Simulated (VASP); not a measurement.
# C (Fd-3m) in VASP: a series of runs

Runs on C. Level: PBEsol. Tasks: elastic constants.

All numbers are computed with VASP 6.6.1; they aren't measurements. Logs are shortened: lines on timing, memory, paths and dates and some standing lists are left out, and cuts for length are marked.

### Step 1. The cell of the first run

It takes space group Fd-3m (No. 227, cubic). The conventional cell has a = 3.517 Å, b = 3.517 Å, c = 3.517 Å, α = 90.00°, β = 90.00°, γ = 90.00°. C (site symmetry -43m) has 4 C at 1.52 Å within 2.0 Å.

### Step 2. Elastic constants, PBEsol

INCAR reads:

```
SYSTEM = C
PREC     = Accurate       ! precision mode
ENCUT    = 600            ! plane-wave cutoff, eV
EDIFF    = 1E-8           ! SCF threshold, eV
ISMEAR   = 0              ! smearing method
SIGMA    = 0.01           ! smearing width, eV
LREAL    = .False.        ! projectors in reciprocal space
LASPH    = .True.         ! aspherical terms in the spheres
NELM     = 100            ! most SCF steps
ALGO     = Normal         ! electronic algorithm
ISIF     = 3              ! what is computed and relaxed
LWAVE    = .False.        ! write WAVECAR
LCHARG   = .False.        ! write CHGCAR
GGA      = PS             ! functional
NBANDS   = 11             ! bands
IBRION   = 6              ! ionic algorithm
NFREE    = 2            
POTIM    = 0.015          ! step
NSW      = 1              ! ionic steps
```

KPOINTS reads:

```
Automatic mesh
0
Gamma
  10 10 10
  0 0 0
```

POSCAR reads:

```
C
1.0
    0.0000000000      1.7583661102      1.7583661102
    1.7583661102      0.0000000000      1.7583661102
    1.7583661102      1.7583661102      0.0000000000
C
2
Direct
    0.5000000000      0.5000000000      0.5000000000
    0.7500000000      0.7500000000      0.7500000000
```

Potentials or basis: VASP PAW PBE potentials, release 64 (C).

Command:

```console
> cat potpaw_PBE.64/C/POTCAR > POTCAR
> mpirun -np 1 vasp_std > vasp.out
```

OUTCAR:

```text
SYSTEM = C
   PREC = Accurate
   ENCUT = 600
   EDIFF = 1E-8
   ISMEAR = 0
   LREAL = .False.
   LASPH = .True.
   NELM = 100
   ISIF = 3
   GGA = PS
   IBRION = 6
   NFREE = 2
   POTIM = 0.015
   NSW = 1

 ion  position               nearest neighbor table
   1  0.500  0.500  0.500-   2 1.52   2 1.52   2 1.52   2 1.52
   2  0.750  0.750  0.750-   1 1.52   1 1.52   1 1.52   1 1.52

  LATTYP: Found a face centered cubic cell.
 ALAT       =     3.5167322204

  Lattice vectors:

 A1 = (   0.0000000000,   1.7583661102,   1.7583661102)
 A2 = (   1.7583661102,   0.0000000000,   1.7583661102)
 A3 = (   1.7583661102,   1.7583661102,   0.0000000000)

Analysis of symmetry for initial positions (statically):
=====================================================================
 Subroutine PRICEL returns:
 Original cell was already a primitive cell.

 Routine SETGRP: Setting up the symmetry group for a
 face centered cubic supercell.

 Subroutine GETGRP returns: Found 48 space group operations
 (whereof 24 operations were pure point group operations)
 out of a pool of 48 trial point group operations.

The static configuration has the point symmetry T_d .
 The point group associated with its full space group is O_h .

Analysis of symmetry for dynamics (positions and initial velocities):
=====================================================================
 Subroutine PRICEL returns:
 Original cell was already a primitive cell.

 Routine SETGRP: Setting up the symmetry group for a
 face centered cubic supercell.

 Subroutine GETGRP returns: Found 48 space group operations
 (whereof 24 operations were pure point group operations)
 out of a pool of 48 trial point group operations.

The dynamic configuration has the point symmetry T_d .
 The point group associated with its full space group is O_h .

 Subroutine INISYM returns: Found 48 space group operations
 (whereof 24 operations are pure point group operations),
 and found     1 'primitive' translations

[... 665 lines left out ...]
  band No.  band energies     occupation
      1      -7.0261      2.00000
      2       2.1811      2.00000
      3       3.9834      2.00000
      4       4.7229      2.00000
      5      15.1323      0.00000
      6      18.3087      0.00000
      7      24.8359      0.00000
      8      25.0024      0.00000
      9      32.7709      0.00000
     10      33.7315      0.00000
     11      41.7461      0.00000

 [... further k-points ...]
[... 5 lines left out ...]
  --------------------------------------------------------------------------------------
  -------------------------------------------------------------------------------------
  Total        1.0576352      1.0628785      1.0628785      0.0000000     -0.0881141      0.0000000
  in kB      155.8434483    156.6160603    156.6160603      0.0000000    -12.9836816      0.0000000
  external PRESSURE =     156.3585230 kB  Pullay stress =       0.0000000 kB
[... 17 lines left out ...]
  FREE ENERGIE OF THE ION-ELECTRON SYSTEM (eV)
  ---------------------------------------------------
  free  energy   TOTEN  =       -19.2311294110 eV

  energy  without entropy=      -19.2311294110  energy(sigma->0) =      -19.23112941

 INTERNAL STRAIN TENSORS FROM STRAINED CELLS
 ============================================

 INTERNAL STRAIN TENSOR FOR ION    1 for displacements in x,y,z  (eV/Angst):
          X           Y           Z          XY          YZ          ZX
  --------------------------------------------------------------------------------
  x     0.00000    -0.00000     0.00000    -0.00000     5.87617    -0.00000
  y     0.00000     0.00000     0.00000    -0.00000     0.00000     5.87610
  z     0.00000     0.00000     0.00000     5.87612     0.00000    -0.00000

 INTERNAL STRAIN TENSORS FROM DISPLACED ATOMS
 ============================================

 INTERNAL STRAIN TENSOR FOR ION    1 for displacements in x,y,z  (eV/Angst):
          X           Y           Z          XY          YZ          ZX
  --------------------------------------------------------------------------------
  x    -0.00000    -0.00000    -0.00000     0.00000     5.87567     0.00000
  y     0.00000     0.00000     0.00000     0.00000     0.00000     5.87567
  z    -0.00000    -0.00000    -0.00000     5.87567     0.00000     0.00000

 INTERNAL STRAIN TENSOR FOR ION    2 for displacements in x,y,z  (eV/Angst):
          X           Y           Z          XY          YZ          ZX
  --------------------------------------------------------------------------------
  x     0.00000     0.00000     0.00000     0.00000    -5.87567     0.00000
  y    -0.00000    -0.00000    -0.00000     0.00000     0.00000    -5.87567
  z     0.00000     0.00000     0.00000    -5.87567     0.00000     0.00000

 Eigenvectors and eigenvalues of the dynamical matrix
 ----------------------------------------------------

   1 f  =   40.518212 THz   254.583433 2PiTHz 1351.542065 cm-1   167.569784 meV
             X         Y         Z           dx          dy          dz
      1.758366  1.758366  1.758366     0.000000   -0.707107    0.000000
      2.637549  2.637549  2.637549     0.000000    0.707107    0.000000
[... 21 lines left out ...]
   6 f  =    0.000000 THz     0.000000 2PiTHz    0.000000 cm-1     0.000000 meV
             X         Y         Z           dx          dy          dz
      1.758366  1.758366  1.758366     0.000000    0.000000    0.707107
      2.637549  2.637549  2.637549     0.000000    0.000000    0.707107

--------------------------------------------------------------------------------------------------------

 ELASTIC MODULI CONTR FROM IONIC RELAXATION (kBar)
 Direction    XX          YY          ZZ          XY          YZ          ZX
 --------------------------------------------------------------------------------
 XX          -0.0000     -0.0000     -0.0000      0.0000      0.0000     -0.0000
 YY          -0.0000     -0.0000     -0.0000      0.0000      0.0000     -0.0000
 ZZ          -0.0000     -0.0000     -0.0000      0.0000      0.0000     -0.0000
 XY           0.0000      0.0000      0.0000   -126.1014      0.0000      0.0000
 YZ           0.0000      0.0000      0.0000      0.0000   -126.1014      0.0000
 ZX          -0.0000     -0.0000     -0.0000      0.0000      0.0000   -126.1014
 --------------------------------------------------------------------------------

 TOTAL ELASTIC MODULI (kBar)
 Direction    XX          YY          ZZ          XY          YZ          ZX
 --------------------------------------------------------------------------------
 XX       11292.0335   1693.4235   1693.4235     -0.0000      0.0000      0.0000
 YY        1693.4235  11292.0335   1693.4235      0.0000     -0.0000      0.0000
 ZZ        1693.4235   1693.4235  11292.0335     -0.0000      0.0000     -0.0000
 XY          -0.0000      0.0000     -0.0000   6161.4370      0.0000     -0.0000
 YZ           0.0000     -0.0000      0.0000      0.0000   6161.4370      0.0000
 ZX           0.0000      0.0000     -0.0000     -0.0000      0.0000   6161.4370
 --------------------------------------------------------------------------------
```

Wall time 81 s (1 thread of Intel Xeon 6975P-C (Granite Rapids), shared host); peak memory 0.18 GiB.

Results:

```yaml
Elastic_constants_C11_C12_C44: 1145, 185, 616 GPa
Voigt_bulk_modulus: 505 GPa
Highest_phonon_frequency_at_Γ: 1352 cm⁻¹
```

Phonon frequencies in cm⁻¹ (negative: imaginary):
```tsv
q point	frequencies
(0.000, 0.000, 0.000)	0 0 0 1352 1352 1352
```

Elastic tensor in Voigt notation (GPa, in the Cartesian axes of the cell as first typed):
```
1145  185  185    0    0    0
 185 1145  185    0    0    0
 185  185 1145    0    0    0
   0    0    0  616    0    0
   0    0    0    0  616    0
   0    0    0    0    0  616
```

Clamped-ion elastic tensor (GPa):
```
1145  185  185    0    0    0
 185 1145  185    0    0    0
 185  185 1145    0    0    0
   0    0    0  629    0    0
   0    0    0    0  629    0
   0    0    0    0    0  629
```

On the elastic constants: the cell is under a pressure of 15.5 GPa, the mean of the first three numbers on the first "in kB" line of OUTCAR. That line isn't among those quoted here. By convention, VASP's IBRION = 6 tables give the curvature of the energy in logarithmic strain, while the moduli and stability follow from the slopes of stress against strain. In a stressed cell the two differ by the pressure in the nine constants of the upper-left block (C11, C12, …, C33). So 15.5 GPa was added to those nine, and the others, such as C44, are unchanged. That makes C11 1145 GPa in place of 1129, and the Voigt bulk modulus 505 GPa in place of 489. The table in the OUTCAR excerpt is as VASP printed it.

Caveat: the cell is under stress, which shifts elastic constants; the PAW data sets were made with another functional, which shifts forces and pressure a little.

### Step 3. Elastic constants, PBEsol

This run uses another cell than the first one, of 5.49 Å³/atom, 1.010 times its volume.

INCAR reads:

```
SYSTEM = C
PREC = Accurate
ENCUT = 600
EDIFF = 1E-8
ISMEAR = 0
SIGMA = 0.01
LREAL = .False.
LASPH = .True.
NELM = 80
ALGO = Normal
ISIF = 3
LWAVE = .False.
LCHARG = .True.
GGA = PS
NBANDS = 11
IBRION = 6
NFREE = 2
POTIM = 0.015
NSW = 1
```

KPOINTS reads:

```
regular mesh
0
Gamma
  10 10 10
  0 0 0
```

POSCAR reads:

```
C
1.0
    0.0000000000      1.7643044310      1.7643044310
    1.7643044310      0.0000000000      1.7643044310
    1.7643044310      1.7643044310      0.0000000000
C
2
Direct
    0.5000000000      0.5000000000      0.5000000000
    0.7500000000      0.7500000000      0.7500000000
```

Potentials or basis: VASP PAW PBE potentials, release 64 (C).

Command:

```console
> cat potpaw_PBE.64/C/POTCAR > POTCAR
> mpirun -np 1 vasp_std > vasp.out
```

Run time: 88 s. Hardware: 1 thread of Intel Xeon 6975P-C (Granite Rapids), shared host; peak memory 0.18 GiB.

Results (log left out):

```
Elastic constants C11, C12, C44 : 1120, 170, 603 GPa
Voigt bulk modulus              : 487 GPa
Highest phonon frequency at Γ   : 1338 cm⁻¹
```

Phonon frequencies in cm⁻¹ (negative: imaginary):
| q point | frequencies |
| --- | --- |
| (0.000, 0.000, 0.000) | 0 0 0 1338 1338 1338 |

Elastic tensor in Voigt notation (GPa, in the Cartesian axes of the cell as first typed):
```
1120  170  170    0    0    0
 170 1120  170    0    0    0
 170  170 1120    0    0    0
   0    0    0  603    0    0
   0    0    0    0  603    0
   0    0    0    0    0  603
```

Clamped-ion elastic tensor (GPa):
```
1120  170  170    0    0    0
 170 1120  170    0    0    0
 170  170 1120    0    0    0
   0    0    0  613    0    0
   0    0    0    0  613    0
   0    0    0    0    0  613
```

On the elastic constants: here the cell is under a pressure of 10.5 GPa, so 10.5 GPa was added to the nine constants of the upper-left block (C11, C12, …, C33). That makes C11 1120 GPa in place of 1110, and the Voigt bulk modulus 487 GPa in place of 477.

Caveat: the cell is under stress, which shifts elastic constants; the PAW data sets were made with another functional, which shifts forces and pressure a little.

### Step 4. Elastic constants, PBEsol

This run uses another cell than the first one, of 5.53 Å³/atom, 1.016 times its volume.

INCAR reads:

```
SYSTEM = C
PREC     = Accurate       ! precision mode
ENCUT    = 600            ! plane-wave cutoff, eV
EDIFF    = 1E-8           ! SCF threshold, eV
ISMEAR   = 0              ! smearing method
SIGMA    = 0.01           ! smearing width, eV
LREAL    = .False.        ! projectors in reciprocal space
LASPH    = .True.         ! aspherical terms in the spheres
NELM     = 80             ! most SCF steps
ALGO     = Normal         ! electronic algorithm
ISIF     = 3              ! what is computed and relaxed
LWAVE    = .False.        ! write WAVECAR
LCHARG   = .False.        ! write CHGCAR
GGA      = PS             ! functional
NBANDS   = 11             ! bands
IBRION   = 6              ! ionic algorithm
NFREE    = 2            
POTIM    = 0.015          ! step
NSW      = 1              ! ionic steps
```

KPOINTS reads:

```
Automatic mesh
0
Gamma
  10 10 10
  0 0 0
```

POSCAR reads:

```
C
1.0
    0.0000000000      1.7679841394      1.7679841394
    1.7679841394      0.0000000000      1.7679841394
    1.7679841394      1.7679841394      0.0000000000
C
2
Direct
    0.5000000000      0.5000000000      0.5000000000
    0.7500000000      0.7500000000      0.7500000000
```

Command:

```console
> cat potpaw_PBE.64/C/POTCAR > POTCAR
> mpirun -np 1 vasp_std > vasp.out
```

It took 85 s on 1 thread of Intel Xeon 6975P-C (Granite Rapids), shared host; peak memory 0.18 GiB.

It converged, with:

```
Elastic constants C11, C12, C44 : 1105, 162, 595 GPa
Voigt bulk modulus              : 476 GPa
Highest phonon frequency at Γ   : 1330 cm⁻¹
```

Phonon frequencies in cm⁻¹ (negative: imaginary):
```csv
q point,frequencies
"(0.000, 0.000, 0.000)",0 0 0 1330 1330 1330
```

Elastic tensor in Voigt notation (GPa, in the Cartesian axes of the cell as first typed):
```
1105  162  162    0    0    0
 162 1105  162    0    0    0
 162  162 1105    0    0    0
   0    0    0  595    0    0
   0    0    0    0  595    0
   0    0    0    0    0  595
```

Clamped-ion elastic tensor (GPa):
```
1105  162  162    0    0    0
 162 1105  162    0    0    0
 162  162 1105    0    0    0
   0    0    0  604    0    0
   0    0    0    0  604    0
   0    0    0    0    0  604
```

On the elastic constants: here the cell is under a pressure of 7.5 GPa, so 7.5 GPa was added to the nine constants of the upper-left block (C11, C12, …, C33). That makes C11 1105 GPa in place of 1098, and the Voigt bulk modulus 476 GPa in place of 469.

Caveat: the cell is under stress, which shifts elastic constants; the PAW data sets were made with another functional, which shifts forces and pressure a little.
